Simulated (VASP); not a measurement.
# NiO (Fm-3m) in VASP: single point with LDA

Aim: the single point of NiO with LDA.

Everything below comes from runs of VASP 6.6.1. Logs are shortened: lines on timing, memory, paths and dates and some standing lists are left out, and cuts for length are marked.

### 1 The cell of the first run

It takes space group Fm-3m (No. 225, cubic). Conventional cell: a = 4.183 Å, b = 4.183 Å, c = 4.183 Å, α = 90.00°, β = 90.00°, γ = 90.00°. Ni (site symmetry m-3m) has 6 O at 2.09 Å within 2.8 Å. Within 2.8 Å of O (site symmetry m-3m) lie 6 Ni at 2.09 Å.

### 2 Single point, LDA, collinear spin, ferromagnetic start

INCAR reads:

```
SYSTEM = NiO
ALGO = Normal
EDIFF = 1E-6
ENCUT = 520
ISIF = 2
ISMEAR = -1
ISPIN = 2
ISYM = 0
LASPH = .TRUE.
LCHARG = .FALSE.
LMAXMIX = 4
LORBIT = 11
LREAL = .FALSE.
LWAVE = .FALSE.
MAGMOM = 2 2 0 0
NBANDS = 28
NELM = 150
PREC = Accurate
SIGMA = 0.05
```

KPOINTS reads:

```
k-points
0
G
  9 6 8
  0 0 0
```

POSCAR reads:

```
NiO
1.0
    0.0000000000     -2.0913100000     -2.0913100000
   -4.1826200000     -2.0913100000     -2.0913100000
    0.0000000000      2.0913100000     -2.0913100000
Ni O
2 2
Direct
    0.0000000000      0.0000000000      0.0000000000
    0.0000000000      0.5000000000      0.5000000000
    0.5000000000      0.0000000000      0.5000000000
    0.5000000000      0.5000000000      0.0000000000
```

Potentials or basis: VASP PAW LDA potentials, release 64 (Ni, O).

Launch:

```bash
$ cat potpaw_LDA.64/Ni/POTCAR potpaw_LDA.64/O/POTCAR > POTCAR
$ mpirun -np 1 vasp_std > vasp.out
```

OUTCAR:

```text
SYSTEM = NiO
   EDIFF = 1E-6
   ENCUT = 520
   ISIF = 2
   ISMEAR = -1
   ISPIN = 2
   ISYM = 0
   LASPH = .TRUE.
   LORBIT = 11
   LREAL = .FALSE.
   NELM = 150
   PREC = Accurate

 ion  position               nearest neighbor table
   1  0.000  0.000  0.000-   3 2.09   3 2.09   4 2.09   3 2.09   4 2.09   3 2.09   2 2.96   2 2.96
                             2 2.96   2 2.96   2 2.96   2 2.96   2 2.96   2 2.96
   2  0.000  0.500  0.500-   4 2.09   4 2.09   3 2.09   3 2.09   4 2.09   4 2.09   1 2.96   1 2.96
                             1 2.96   1 2.96   1 2.96   1 2.96   1 2.96   1 2.96
   3  0.500  0.000  0.500-   1 2.09   1 2.09   2 2.09   1 2.09   2 2.09   1 2.09
   4  0.500  0.500  0.000-   2 2.09   2 2.09   1 2.09   1 2.09   2 2.09   2 2.09

IMPORTANT INFORMATION: All symmetrisations will be switched off!
NOSYMM: (Re-)initialisation of all symmetry stuff for point group C_1.

----------------------------------------------------------------------------------------

                                     Primitive cell

  volume of cell :      36.5860

  direct lattice vectors                    reciprocal lattice vectors
     0.000000000 -2.091310000 -2.091310000     0.239084593 -0.239084593 -0.239084593
    -4.182620000 -2.091310000 -2.091310000    -0.239084593  0.000000000  0.000000000
     0.000000000  2.091310000 -2.091310000     0.000000000  0.239084593 -0.239084593

  length of vectors
     2.957558965  5.122642394  2.957558965     0.414106662  0.239084593  0.338116674

  position of ions in fractional coordinates (direct lattice)
     0.000000000  0.000000000  0.000000000
     0.000000000  0.500000000  0.500000000
     0.500000000  0.000000000  0.500000000
     0.500000000  0.500000000  0.000000000

  ion indices of the primitive-cell ions
   primitive index   ion index
                 1           1
                 2           2
                 3           3
                 4           4

----------------------------------------------------------------------------------------

 KPOINTS: k-points

Automatic generation of k-mesh.
 Grid dimensions read from file:
 generate k-points for:    9    6    8

 Generating k-lattice:

  Cartesian coordinates                     Fractional coordinates (reciprocal lattice)
     0.026564955 -0.026564955 -0.026564955     0.111111111  0.000000000  0.000000000
    -0.039847432  0.000000000  0.000000000     0.000000000  0.166666667  0.000000000
     0.000000000  0.029885574 -0.029885574     0.000000000  0.000000000  0.125000000

  Length of vectors
     0.046011851  0.039847432  0.042264584

  Shift w.r.t. Gamma in fractional coordinates (k-lattice)
     0.000000000  0.000000000  0.000000000

 -----------------------------------------------------------------------------
|                                                                             |
|           W    W    AA    RRRRR   N    N  II  N    N   GGGG   !!!           |
|           W    W   A  A   R    R  NN   N  II  NN   N  G    G  !!!           |
|           W    W  A    A  R    R  N N  N  II  N N  N  G       !!!           |
|           W WW W  AAAAAA  RRRRR   N  N N  II  N  N N  G  GGG   !            |
|           WW  WW  A    A  R   R   N   NN  II  N   NN  G    G                |
|           W    W  A    A  R    R  N    N  II  N    N   GGGG   !!!           |
|                                                                             |
|     Your reciprocal lattice and k-lattice belong to different lattice       |
|     classes:                                                                |
|                                                                             |
|        The reciprocal lattice is simple tetragonal,                         |
|        whereas your k-lattice is base centered orthorhombic.                |
|                                                                             |
|     Results are often still useful ...                                      |
|                                                                             |
 -----------------------------------------------------------------------------

 WARNING: IBZKPT: internal override: KBLOWUP is changed to .FALSE.
      ... skipping the blow-up phase ...

 Subroutine IBZKPT returns following result:
 ===========================================

 Found    218 irreducible k-points:

 Following reciprocal coordinates:
            Coordinates               Weight
  0.000000  0.000000  0.000000      1.000000
  0.111111  0.000000  0.000000      2.000000
  0.222222  0.000000  0.000000      2.000000
  0.333333  0.000000  0.000000      2.000000
  0.444444  0.000000  0.000000      2.000000
  0.000000  0.166667  0.000000      2.000000
[... 16 lines left out ...]
 -0.111111  0.333333  0.000000      2.000000
  0.000000  0.500000  0.000000      1.000000
 [... further k-points ...]
   k-points           NKPTS =    218   k-points in BZ     NKDIM =    218   number of bands    NBANDS=     28
   number of dos      NEDOS =    301   number of ions     NIONS =      4
   total plane-waves  NPLWV =  23040
   dimension x,y,z NGX =    24 NGY =   40 NGZ =   24
   dimension x,y,z NGXF=    48 NGYF=   80 NGZF=   48
   ions per type =               2   2
   NGX,Y,Z   is equivalent  to a cutoff of  13.49, 12.98, 13.49 a.u.
   NGXF,Y,Z  is equivalent  to a cutoff of  26.98, 25.96, 26.98 a.u.
 SYSTEM =  NiO
   PREC   = accura    normal or accurate (medium, high low for compatibility)
   ISTART =      0    job   : 0-new  1-cont  2-samecut
   ICHARG =      2    charge: 1-file 2-atom 10-const
   ISPIN  =      2    spin polarized calculation?
   LNONCOLLINEAR =      F non collinear calculations
   LSORBIT =      F    spin-orbit coupling
   LASPH  =      T    aspherical Exc in radial PAW
   ENCUT  =  520.0 eV  38.22 Ry    6.18 a.u.   5.50  9.52  5.50*2*pi/ulx,y,z
   NELM   =    150;   NELMIN=  2; NELMDL= -5     # of ELM steps
   EDIFF  = 0.1E-05   stopping-criterion for ELM
   LREAL  =      F    real-space projection
   EDIFFG = 0.1E-04   stopping-criterion for IOM
   NSW    =      0    number of steps for IOM
   IBRION =     -1    ionic relax: 0-MD 1-quasi-New 2-CG
   NFREE  =      0    steps in history (QN), initial steepest desc. (CG)
   ISIF   =      2    stress and relaxation
   ISYM   =      0    0-nonsym 1-usesym 2-fastsym
   POTIM  = 0.5000    time-step for ionic-motion
   TEBEG  =    0.0;   TEEND  =   0.0 temperature during run
   PSTRESS=    0.0 pullay stress
   NELECT =      32.0000    total number of electrons
   NUPDOWN=      -1.0000    fix difference up-down
   EMIN   =  10.00;   EMAX   =-10.00  energy-range for DOS
   EFERMI =   0.00;   METHOD = LEGACY
   ISMEAR =    -1;   SIGMA  =   0.05  broadening in eV -4-tet -1-fermi 0-gaus
   EFERMI_NEDOS =   21; number of points for ismear=-14 and -15
   IALGO  =     38    algorithm
   IMIX   =      4    mixing-type and parameters
     AMIX     =   0.40;   BMIX     =  1.00
     AMIX_MAG =   1.60;   BMIX_MAG =  1.00
  volume/ion in A,a.u.               =       9.15        61.72
  Fermi-wavevector in a.u.,A,eV,Ry     =   1.565620  2.958593 33.350146  2.451167
  Thomas-Fermi vector in A             =   2.668069
   LORBIT       =     11    0 simple, 1 ext, 2 COOP (PROOUT), +10 PAW based schemes
   GGA     = CA    functional components
   LHFCALC =     F    Hartree Fock is set to
   AEXX    =    0.0000 exact exchange contribution
   IVDW    =     0    specifies the selected vdW correction
   LEPSILON=     F    determine dielectric tensor
   LRPA    =     F    only Hartree local field effects (RPA)
 spin polarized calculation
  energy-cutoff  :      520.00
  volume of cell :       36.59
 maximum number of plane-waves:      1008
 NGX is ok and might be reduce to    24

 number of electron      31.9999982 magnetization       0.3269483

 Free energy of the ion-electron system (eV)
  ---------------------------------------------------
  ext. energy  EPLUGINS =         0.00000000
  ---------------------------------------------------
  free energy    TOTEN  =       -26.54880298 eV

  energy without entropy =      -26.51497813  energy(sigma->0) =      -26.53189056

 E-fermi :   7.4065     XC(G=0): -13.1478

 val. band max:        7.4059590948   @ k =   0.1111   0.5000   0.0000
 cond. band min:       7.4068602266   @ k =   0.2222   0.3333   0.0000
 fundamental gap:      0.0009011318
 Fermi energy:         7.4064512196

 spin component 1

 k-point     1 :       0.0000    0.0000    0.0000
  band No.  band energies     occupation
      1     -12.6789      1.00000
      2     -11.2058      1.00000
      3       0.5013      1.00000
      4       3.0770      1.00000
      5       3.0786      1.00000
      6       4.3550      1.00000
[... 20 lines left out ...]
     27      26.4193      0.00000
     28      26.4201      0.00000

 k-point     2 :       0.1111    0.0000    0.0000
  band No.  band energies     occupation
      1     -12.5379      1.00000
      2     -11.2167      1.00000
      3       0.5392      1.00000
      4       2.5101      1.00000
      5       2.8879      1.00000
      6       3.3872      1.00000
[... 20 lines left out ...]
     27      25.8924      0.00000
     28      27.3063      0.00000

 k-point     3 :       0.2222    0.0000    0.0000
  band No.  band energies     occupation
      1     -12.1580      1.00000
      2     -11.2403      1.00000
      3       0.4129      1.00000
      4       1.7403      1.00000
      5       1.8114      1.00000
      6       2.5147      1.00000
[... 616 lines left out ...]
      3       0.7349      1.00000
      4       1.1834      1.00000
      5       2.8236      1.00000
      6       3.0025      1.00000
[... 20 lines left out ...]
     27      24.8831      0.00000
     28      25.3428      0.00000

 k-point    24 :       0.0000    0.5000    0.0000
  band No.  band energies     occupation
      1     -11.9024      1.00000
      2     -11.9024      1.00000
      3       1.0378      1.00000
      4       1.0379      1.00000
      5       3.3668      1.00000
      6       3.3668      1.00000
[... 20 lines left out ...]
     27      23.8999      0.00000
     28      23.8999      0.00000

 [... further k-points ...]

 spin component 2

 k-point     1 :       0.0000    0.0000    0.0000
  band No.  band energies     occupation
      1     -12.6430      1.00000
      2     -11.1646      1.00000
      3       0.5301      1.00000
      4       3.1157      1.00000
      5       3.1196      1.00000
      6       4.3968      1.00000
[... 20 lines left out ...]
     27      26.4492      0.00000
     28      26.4494      0.00000

 k-point     2 :       0.1111    0.0000    0.0000
  band No.  band energies     occupation
      1     -12.5017      1.00000
      2     -11.1758      1.00000
      3       0.5705      1.00000
      4       2.5508      1.00000
      5       2.9410      1.00000
      6       3.4282      1.00000
[... 20 lines left out ...]
     27      25.9243      0.00000
     28      27.3265      0.00000

 k-point     3 :       0.2222    0.0000    0.0000
  band No.  band energies     occupation
      1     -12.1210      1.00000
      2     -11.2000      1.00000
      3       0.4469      1.00000
      4       1.7784      1.00000
      5       1.8589      1.00000
      6       2.5831      1.00000
[... 616 lines left out ...]
      3       0.7800      1.00000
      4       1.2320      1.00000
      5       2.8728      1.00000
      6       3.0550      1.00000
[... 20 lines left out ...]
     27      24.9147      0.00000
     28      25.3739      0.00000

 k-point    24 :       0.0000    0.5000    0.0000
  band No.  band energies     occupation
      1     -11.8645      1.00000
      2     -11.8644      1.00000
      3       1.0881      1.00000
      4       1.0881      1.00000
      5       3.4112      1.00000
      6       3.4113      1.00000
[... 20 lines left out ...]
     27      23.9315      0.00000
     28      23.9315      0.00000

 [... further k-points ...]

------------------------ aborting loop because EDIFF is reached ----------------------------------------

  FORCE on cell =-STRESS in cart. coord.  units (eV):
  Direction    XX          YY          ZZ          XY          YZ          ZX
  --------------------------------------------------------------------------------------
  -------------------------------------------------------------------------------------
  Total       -4.7692069     -4.7762303     -4.7762168      0.0003663     -0.0124963      0.0003674
  in kB     -208.8533836   -209.1609526   -209.1603584      0.0160424     -0.5472401      0.0160892
  external PRESSURE =    -209.0582315 kB  Pullay stress =       0.0000000 kB

 VOLUME and BASIS-vectors are now :
 -----------------------------------------------------------------------------
  energy-cutoff  :      520.00
  volume of cell :       36.59
      direct lattice vectors                 reciprocal lattice vectors
     0.000000000 -2.091310000 -2.091310000     0.239084593 -0.239084593 -0.239084593
    -4.182620000 -2.091310000 -2.091310000    -0.239084593  0.000000000  0.000000000
     0.000000000  2.091310000 -2.091310000     0.000000000  0.239084593 -0.239084593

 POSITION                                       TOTAL-FORCE (eV/Angst)
 -----------------------------------------------------------------------------------
      0.00000      0.00000      0.00000         0.000000      0.000000     -0.000000
     -2.09131      0.00000     -2.09131         0.000000     -0.000000      0.000000
      0.00000      0.00000     -2.09131         0.000000      0.000001     -0.000000
     -2.09131     -2.09131     -2.09131        -0.000000     -0.000000      0.000000
 -----------------------------------------------------------------------------------
    total drift:                                0.000001      0.000000      0.000000

  FREE ENERGIE OF THE ION-ELECTRON SYSTEM (eV)
  ---------------------------------------------------
  free  energy   TOTEN  =       -26.5488029822 eV

  energy  without entropy=      -26.5149781292  energy(sigma->0) =      -26.53189056

 total charge

# of ion       s       p       d       tot
------------------------------------------
    1        0.329   0.391   8.354   9.074
    2        0.329   0.391   8.354   9.074
    3        1.562   3.330   0.000   4.892
    4        1.562   3.330   0.000   4.892
--------------------------------------------------
tot          3.782   7.442  16.708  27.932

 magnetization (x)

# of ion       s       p       d       tot
------------------------------------------
    1        0.002   0.002   0.133   0.137
    2        0.002   0.002   0.133   0.137
    3        0.003   0.019   0.000   0.022
    4        0.003   0.019   0.000   0.022
--------------------------------------------------
tot          0.009   0.042   0.266   0.318
```

It took 6.5 min on 1 thread of Intel Xeon Platinum 8488C (Sapphire Rapids), shared host; peak memory 0.38 GiB.

Results:

```
Free energy                                           : -26.5488 eV
Pressure                                              : -20.9 GPa
Net moment                                            : 0.33 μB per cell
Site moments                                          : Ni +0.14; O +0.02 μB
Valence electrons inside the program's atomic spheres : Ni 9.07; O 4.89
```

Stress tensor (GPa, compression positive):
```
-20.89   0.00   0.00
  0.00 -20.92  -0.05
  0.00  -0.05 -20.92
```

Caveat: the cell stands under tension; semilocal functionals often make such compounds metallic where correlation or magnetic order opens a gap, which also shifts bond lengths. With open d or f shells a metallic result of LDA can be an artefact of self-interaction; +U or a hybrid may open a gap.
